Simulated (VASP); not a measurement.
Wanted: the native input for a VASP 6.6.1 run.

- Task: single point
- Functional: PBE
- Potentials or basis: VASP PAW PBE potentials, release 64 (Ga_d, P)
- Cutoff: 500 eV
- k mesh: 8 × 8 × 8
- Occupations: gaussian, width 0.01 eV
- Spin: no spin polarisation
- Dipole correction: no
- Further INCAR settings: ALGO = Normal; EDIFF = 1e-06; NBANDS = 16

The structure of GaP lies in POSCAR:

```
GaP
1.0
    0.0000000000      2.7254102038      2.7254102038
    2.7254102038      0.0000000000      2.7254102038
    2.7254102038      2.7254102038      0.0000000000
Ga P
1 1
Direct
    0.0000000000      0.0000000000      0.0000000000
    0.2500000000      0.2500000000      0.2500000000
```

One way to write it, as run:

INCAR

```
SYSTEM = GaP
ALGO = Normal
EDIFF = 1E-6
ENCUT = 500
GGA = PE
GGA_COMPAT = .FALSE.
ISIF = 2
ISMEAR = 0
LASPH = .TRUE.
LCHARG = .FALSE.
LREAL = .FALSE.
LWAVE = .FALSE.
NBANDS = 16
NELM = 120
PREC = Accurate
SIGMA = 0.01
```

KPOINTS

```
k-points
0
G
  8 8 8
  0 0 0
```

Potentials or basis: VASP PAW PBE potentials, release 64 (Ga_d, P).

Run with:

```console
$ cat potpaw_PBE.64/Ga_d/POTCAR potpaw_PBE.64/P/POTCAR > POTCAR
$ mpirun -np 1 vasp_std > vasp.out
```

Results of the run:

| Item | Value |
| --- | --- |
| Pressure | 2.4 GPa |
| Band gap on the k mesh | 1.64 eV (least direct gap 1.82 eV) |

Run time: 9.4 s on 1 thread of Intel Xeon 8481C, with other jobs on the host, peak memory 0.16 GiB.
